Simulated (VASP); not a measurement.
Input of a VASP 6.6.1 run:

The input POSCAR:

```
BaTiO3
1.0
    3.9986591600      3.9986591600      0.0000000000
    0.0000000000      3.9986591600      4.0168539700
    3.9986591600      0.0000000000      4.0168539700
Ba Ti O
2 2 6
Direct
    0.0000000000      0.0000000000      0.0000000000
    0.5000000000      0.5000000000      0.5000000000
    0.2500000000      0.2500000000      0.2500000000
    0.7500000000      0.7500000000      0.7500000000
    0.0000000000      0.5000000000      0.5000000000
    0.5000000000      0.0000000000      0.0000000000
    0.0000000000      0.0000000000      0.5000000000
    0.5000000000      0.5000000000      0.0000000000
    0.0000000000      0.5000000000      0.0000000000
    0.5000000000      0.0000000000      0.5000000000
```

The input INCAR.step1:

```
PREC     = Accurate       # precision mode
ENCUT    = 520            # plane-wave cutoff, eV
ISMEAR   = -1             # smearing method
SIGMA    = 0.1            # smearing width, eV
LREAL    = False          # projectors in reciprocal space
LASPH    = True           # aspherical terms in the spheres
NELM     = 100            # most SCF steps
NBANDS   = 51             # bands
GGA      = PE             # functional
ALGO     = Normal         # electronic algorithm
EDIFF    = 1E-4           # SCF threshold, eV
LWAVE    = True           # write WAVECAR
LCHARG   = False          # write CHGCAR
```

The input INCAR.step2:

```
PREC     = Accurate       # precision mode
ENCUT    = 520            # plane-wave cutoff, eV
EDIFF    = 1E-6           # SCF threshold, eV
ISMEAR   = -1             # smearing method
SIGMA    = 0.1            # smearing width, eV
LREAL    = False          # projectors in reciprocal space
LASPH    = True           # aspherical terms in the spheres
NELM     = 100            # most SCF steps
ALGO     = Normal         # electronic algorithm
ISIF     = 2              # what is computed and relaxed
LWAVE    = False          # write WAVECAR
LCHARG   = True           # write CHGCAR
METAGGA  = R2SCAN         # meta-GGA
LMIXTAU  = True         
LELF     = True           # ELF
LVHAR    = True         
NBANDS   = 51             # bands
ISTART   = 1
```

Contents of KPOINTS:

```
regular mesh
0
Gamma
  6 6 6
```

Potentials or basis: VASP PAW PBE potentials, release 64 (Ba_sv, Ti_sv, O).

Run with:

```sh
$ cat potpaw_PBE.64/Ba_sv/POTCAR potpaw_PBE.64/Ti_sv/POTCAR potpaw_PBE.64/O/POTCAR > POTCAR
$ cp INCAR.step1 INCAR
$ mpirun -np 1 vasp_std > vasp.out
$ cp INCAR.step2 INCAR
$ mpirun -np 1 vasp_std > vasp.out
```

(1) Estimate the pressure.

(2) What does it give for the band gap on the k mesh?

Results:

(1) 0.5 GPa.

(2) 2.12 eV.

Caveat: the PAW data sets were made with another functional, which shifts forces and pressure a little; spin-orbit coupling is left out, which moves the levels of the heavy elements.

Time and hardware: the r2SCAN single point behind this (10 atoms in its input) needed 20 min of wall time on one MPI rank of Intel Xeon 8481C. The host was shared with other jobs.
